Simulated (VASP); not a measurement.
# TePd (P6_3/mmc) in VASP: vibrations by perturbation theory with LDA

Aim: the vibrations by perturbation theory of TePd with LDA.

Everything below comes from runs of VASP 6.6.1. Logs are shortened: lines on timing, memory, paths and dates and some standing lists are left out, and cuts for length are marked.

**1. The cell of the first run**

The structure is hexagonal, space group P6_3/mmc (No. 194). Conventional cell: a = 4.132 Å, b = 4.132 Å, c = 5.562 Å, α = 90.00°, β = 90.00°, γ = 120.00°. Within 3.7 Å of Te (site symmetry -6m2) lie 6 Pd at 2.76 Å and 6 Te at 3.66 Å. Pd (site symmetry -3m) has 6 Te at 2.76 Å and 2 Pd at 2.78 Å within 3.6 Å.

**2. Vibrations by perturbation theory, LDA**

File INCAR:

```
ALGO = Normal ; EDIFF = 1E-8
ENCUT = 520 ; IBRION = 8
ISIF = 2 ; ISMEAR = -1
LASPH = True ; LCHARG = False
LREAL = False ; LWAVE = False
NELM = 80 ; NSW = 1
PREC = Accurate ; SIGMA = 0.15
```

File KPOINTS:

```
k-points
0
Gamma
  12 12 8
```

File POSCAR:

```
TePd
1.0
    4.1320724416      0.0000000000      0.0000000000
   -2.0660362208      3.5784797047      0.0000000000
    0.0000000000      0.0000000000      5.5619646966
Te Pd
2 2
Direct
    0.3333333333      0.6666666667      0.2500000000
    0.6666666667      0.3333333333      0.7500000000
    0.0000000000      0.0000000000      0.0000000000
    0.0000000000      0.0000000000      0.5000000000
```

Potentials or basis: VASP PAW LDA potentials, release 64 (Te, Pd).

Launch:

```
$ cat potpaw_LDA.64/Te/POTCAR potpaw_LDA.64/Pd/POTCAR > POTCAR
$ mpirun -np 1 vasp_std > vasp.out
```

OUTCAR:

```text
EDIFF = 1E-8
   ENCUT = 520
   IBRION = 8
   ISIF = 2
   ISMEAR = -1
   LASPH = True
   LREAL = False
   NELM = 80
   NSW = 1
   PREC = Accurate

 ion  position               nearest neighbor table
   1  0.333  0.667  0.250-   3 2.76   4 2.76   3 2.76   4 2.76   3 2.76   4 2.76   2 3.66   2 3.66
                             2 3.66   2 3.66   2 3.66   2 3.66
   2  0.667  0.333  0.750-   3 2.76   4 2.76   3 2.76   4 2.76   3 2.76   4 2.76   1 3.66   1 3.66
                             1 3.66   1 3.66   1 3.66   1 3.66
   3  0.000  0.000  0.000-   1 2.76   2 2.76   1 2.76   2 2.76   2 2.76   1 2.76   4 2.78   4 2.78

   4  0.000  0.000  0.500-   1 2.76   2 2.76   1 2.76   2 2.76   2 2.76   1 2.76   3 2.78   3 2.78

  LATTYP: Found a hexagonal cell.
 ALAT       =     4.1320724416
 C/A-ratio  =     1.3460472378

  Lattice vectors:

 A1 = (   4.1320724416,   0.0000000000,   0.0000000000)
 A2 = (  -2.0660362208,   3.5784797047,   0.0000000000)
 A3 = (   0.0000000000,   0.0000000000,   5.5619646966)

Analysis of symmetry for initial positions (statically):
=====================================================================
 Subroutine PRICEL returns:
 Original cell was already a primitive cell.

 Routine SETGRP: Setting up the symmetry group for a
 hexagonal supercell.

 Subroutine GETGRP returns: Found 24 space group operations
 (whereof 12 operations were pure point group operations)
 out of a pool of 24 trial point group operations.

The static configuration has the point symmetry D_3d.
 The point group associated with its full space group is D_6h.

Analysis of symmetry for dynamics (positions and initial velocities):
=====================================================================
 Subroutine PRICEL returns:
 Original cell was already a primitive cell.

 Routine SETGRP: Setting up the symmetry group for a
 hexagonal supercell.

 Subroutine GETGRP returns: Found 24 space group operations
 (whereof 12 operations were pure point group operations)
 out of a pool of 24 trial point group operations.

The dynamic configuration has the point symmetry D_3d.
 The point group associated with its full space group is D_6h.

 Subroutine INISYM returns: Found 24 space group operations
 (whereof 12 operations are pure point group operations),
 and found     1 'primitive' translations

----------------------------------------------------------------------------------------

                                     Primitive cell

  volume of cell :      82.2422

  direct lattice vectors                    reciprocal lattice vectors
     4.132072442  0.000000000  0.000000000     0.242009310  0.139724140  0.000000000
    -2.066036221  3.578479705  0.000000000     0.000000000  0.279448280  0.000000000
     0.000000000  0.000000000  5.561964697     0.000000000  0.000000000  0.179792583

  length of vectors
     4.132072442  4.132072442  5.561964697     0.279448280  0.279448280  0.179792583

  position of ions in fractional coordinates (direct lattice)
     0.333333333  0.666666667  0.250000000
     0.666666667  0.333333333  0.750000000
     0.000000000  0.000000000  0.000000000
     0.000000000  0.000000000  0.500000000

  ion indices of the primitive-cell ions
   primitive index   ion index
                 1           1
                 2           2
                 3           3
                 4           4

----------------------------------------------------------------------------------------

 KPOINTS: k-points

Automatic generation of k-mesh.
 Grid dimensions read from file:
 generate k-points for:   12   12    8

 Generating k-lattice:

  Cartesian coordinates                     Fractional coordinates (reciprocal lattice)
     0.020167442  0.011643678  0.000000000     0.083333333  0.000000000  0.000000000
[... 68 lines left out ...]
   TEBEG  =    0.0;   TEEND  =   0.0 temperature during run
   PSTRESS=    0.0 pullay stress
   NELECT =      32.0000    total number of electrons
   NUPDOWN=      -1.0000    fix difference up-down
   EMIN   =  10.00;   EMAX   =-10.00  energy-range for DOS
   EFERMI =   0.00;   METHOD = LEGACY
   ISMEAR =    -1;   SIGMA  =   0.15  broadening in eV -4-tet -1-fermi 0-gaus
   EFERMI_NEDOS =   21; number of points for ismear=-14 and -15
   IALGO  =     38    algorithm
   IMIX   =      4    mixing-type and parameters
     AMIX     =   0.40;   BMIX     =  1.00
     AMIX_MAG =   1.60;   BMIX_MAG =  1.00
  volume/ion in A,a.u.               =      20.56       138.75
  Fermi-wavevector in a.u.,A,eV,Ry     =   1.195161  2.258528 19.434711  1.428411
  Thomas-Fermi vector in A             =   2.331134
   LORBIT       =      0    0 simple, 1 ext, 2 COOP (PROOUT), +10 PAW based schemes
   GGA     = CA    functional components
   LHFCALC =     F    Hartree Fock is set to
   AEXX    =    0.0000 exact exchange contribution
   IVDW    =     0    specifies the selected vdW correction
   LEPSILON=     F    determine dielectric tensor
   LRPA    =     F    only Hartree local field effects (RPA)
 non-spin polarized calculation
  energy-cutoff  :      520.00
  volume of cell :       82.24
 maximum number of plane-waves:      2240
 NGX is ok and might be reduce to    32

--------------------------------------- Ionic step        1  -------------------------------------------

 number of electron      32.0000002 magnetization

 Free energy of the ion-electron system (eV)
  ---------------------------------------------------
  ext. energy  EPLUGINS =         0.00000000
  ---------------------------------------------------
  free energy    TOTEN  =       -22.22592098 eV

  energy without entropy =      -22.07644712  energy(sigma->0) =      -22.15118405

 E-fermi :   9.5238     XC(G=0): -11.5081

 val. band max:        9.5167911479   @ k =   0.2500   0.0833   0.3750
 cond. band min:       9.5257893141   @ k =   0.3333   0.3333   0.1250
 fundamental gap:      0.0089981662
 Fermi energy:         9.5238244782

 k-point     1 :       0.0000    0.0000    0.0000
  band No.  band energies     occupation
      1      -4.2044      2.00000
      2      -1.6357      2.00000
      3       2.8060      2.00000
      4       3.8320      2.00000
      5       3.8320      2.00000
      6       4.7573      2.00000
[... 541 lines left out ...]
     19      13.0424      0.00000
     20      13.6105      0.00000

 [... further k-points ...]
[... 5 lines left out ...]
  --------------------------------------------------------------------------------------
  -------------------------------------------------------------------------------------
  Total        0.0900204      0.0900204      0.1070932      0.0000000     -0.0000000     -0.0000000
  in kB        1.7537061      1.7537061      2.0863058      0.0000000     -0.0000000     -0.0000000
  external PRESSURE =       1.8645726 kB  Pullay stress =       0.0000000 kB

 VOLUME and BASIS-vectors are now :
 -----------------------------------------------------------------------------
  energy-cutoff  :      520.00
  volume of cell :       82.24
      direct lattice vectors                 reciprocal lattice vectors
     4.132072442  0.000000000  0.000000000     0.242009310  0.139724140  0.000000000
    -2.066036221  3.578479705  0.000000000     0.000000000  0.279448280  0.000000000
     0.000000000  0.000000000  5.561964697     0.000000000  0.000000000  0.179792583

 POSITION                                       TOTAL-FORCE (eV/Angst)
 -----------------------------------------------------------------------------------
     -0.00000      2.38565      1.39049         0.000000     -0.000000      0.000000
      2.06604      1.19283      4.17147         0.000000      0.000000      0.000000
      0.00000      0.00000      0.00000        -0.000000     -0.000000      0.000000
      0.00000      0.00000      2.78098        -0.000000     -0.000000      0.000000
 -----------------------------------------------------------------------------------
    total drift:                                0.000000     -0.000000      0.000000

  FREE ENERGIE OF THE ION-ELECTRON SYSTEM (eV)
  ---------------------------------------------------
  free  energy   TOTEN  =       -22.2259209757 eV

  energy  without entropy=      -22.0764471184  energy(sigma->0) =      -22.15118405

[... ionic steps 2 to 9 ...]

--------------------------------------- Ionic step       10  -------------------------------------------

------------------------ aborting loop because EDIFF is reached ----------------------------------------

[... ionic steps 11 to 11 ...]

--------------------------------------- Ionic step       12  -------------------------------------------

 Free energy of the ion-electron system (eV)
  ---------------------------------------------------
  ---------------------------------------------------
  free energy    TOTEN  =        -0.26762029 eV

  energy without entropy =       -0.26762029

------------------------ aborting loop because EDIFF is reached ----------------------------------------

 INTERNAL STRAIN TENSOR  FOR ION    3  DIRECTION 3   (eV/Angst):
 -----------------------------------------------------------------------------
     0.00857  0.00000  0.00000
     0.00000  0.00857  0.00000
     0.00000  0.00000  0.00807

 INTERNAL STRAIN TENSOR FOR ION    4 for displacements in x,y,z  (eV/Angst):
          X           Y           Z          XY          YZ          ZX
  --------------------------------------------------------------------------------
  x     0.00000     0.00000     0.00000     0.00000     0.00000     0.00000
  y     0.00000     0.00000     0.00000     0.00000     0.00000     0.00000
  z     0.00000     0.00000     0.00000     0.00000     0.00000     0.00000

 SECOND DERIVATIVES (NOT SYMMETRIZED)
 ------------------------------------
               1X          1Y          1Z          2X          2Y          2Z          3X          3Y          3Z          4X          4Y          4Z
  1X    -5.056033    0.000000    0.000000    0.886745    0.000000    0.000000    2.084644    0.000000    0.000000    2.084644    0.000000    0.000000
  1Y     0.000000   -5.056033    0.000000    0.000000    0.886745    0.000000    0.000000    2.084644    0.000000    0.000000    2.084644   -0.000000
  1Z     0.000000    0.000000   -5.654967    0.000000   -0.000000    2.635439    0.000000    0.000000    1.509764    0.000000    0.000000    1.509764
  2X     0.886745    0.000000    0.000000   -5.056033    0.000000    0.000000    2.084644    0.000000    0.000000    2.084644    0.000000    0.000000
  2Y     0.000000    0.886745    0.000000    0.000000   -5.056033    0.000000    0.000000    2.084644    0.000000    0.000000    2.084644   -0.000000
  2Z     0.000000   -0.000000    2.635439    0.000000    0.000000   -5.654967    0.000000    0.000000    1.509764    0.000000    0.000000    1.509764
  3X     2.082704    0.000000    0.000000    2.082704    0.000000    0.000000   -3.327442    0.000000    0.000000   -0.837966    0.000000    0.000000
  3Y     0.000000    2.082704    0.000000    0.000000    2.082704    0.000000    0.000000   -3.327442    0.000000    0.000000   -0.837966    0.000000
  3Z    -0.000000    0.000000    1.507088    0.000000    0.000000    1.507088    0.000000   -0.000000   -8.617990   -0.000000    0.000000    5.603813
  4X     2.082704    0.000000    0.000000    2.082704    0.000000    0.000000   -0.837966    0.000000    0.000000   -3.327442    0.000000    0.000000
  4Y     0.000000    2.082704    0.000000    0.000000    2.082704    0.000000    0.000000   -0.837966    0.000000    0.000000   -3.327442    0.000000
  4Z    -0.000000   -0.000000    1.507088    0.000000    0.000000    1.507088   -0.000000    0.000000    5.603813    0.000000    0.000000   -8.617990

 Eigenvectors and eigenvalues of the dynamical matrix
 ----------------------------------------------------

   1 f  =    5.715002 THz    35.908419 2PiTHz  190.631960 cm-1    23.635340 meV
             X         Y         Z           dx          dy          dz
     -0.000000  2.385653  1.390491    -0.000000   -0.000000    0.000000
      2.066036  1.192827  4.171474    -0.000000   -0.000000    0.000000
      0.000000  0.000000  0.000000     0.000000    0.000000    0.707107
      0.000000  0.000000  2.780982     0.000000    0.000000   -0.707107
[... 71 lines left out ...]
  12 f/i=    0.001574 THz     0.009891 2PiTHz    0.052512 cm-1     0.006511 meV
             X         Y         Z           dx          dy          dz
     -0.000000  2.385653  1.390491     0.000000   -0.000000    0.521926
      2.066036  1.192827  4.171474     0.000000   -0.000000    0.521926
      0.000000  0.000000  0.000000     0.000000   -0.000000    0.477068
      0.000000  0.000000  2.780982     0.000000   -0.000000    0.477068

--------------------------------------------------------------------------------------------------------

 ELASTIC MODULI CONTR FROM IONIC RELAXATION (kBar)
 Direction    XX          YY          ZZ          XY          YZ          ZX
 --------------------------------------------------------------------------------
 XX         -54.7768     54.7768     -0.0000      0.0000      0.0000      0.0000
 YY          54.7768    -54.7768      0.0000     -0.0000     -0.0000      0.0000
 ZZ          -0.0000      0.0000     -0.0000      0.0000      0.0000      0.0000
 XY           0.0000     -0.0000      0.0000    -54.7768     -0.0000      0.0000
 YZ           0.0000     -0.0000      0.0000     -0.0000     -0.0000      0.0000
 ZX           0.0000      0.0000      0.0000      0.0000      0.0000      0.0000
 --------------------------------------------------------------------------------
```

It took 29 min on 1 thread of Oxide Virtual Turin-like, shared host; peak memory 1.2 GiB.

What came out:

```
Highest phonon frequency at Γ, LO-TO splitting left out : 191 cm⁻¹
```

Phonon frequencies in cm⁻¹ (negative: imaginary):
| q point | frequencies |
| --- | --- |
| (0.000, 0.000, 0.000) | 0 0 0 80 80 113 113 119 133 140 140 191 |

Caveat: spin-orbit coupling is left out, which moves the levels of the heavy elements.
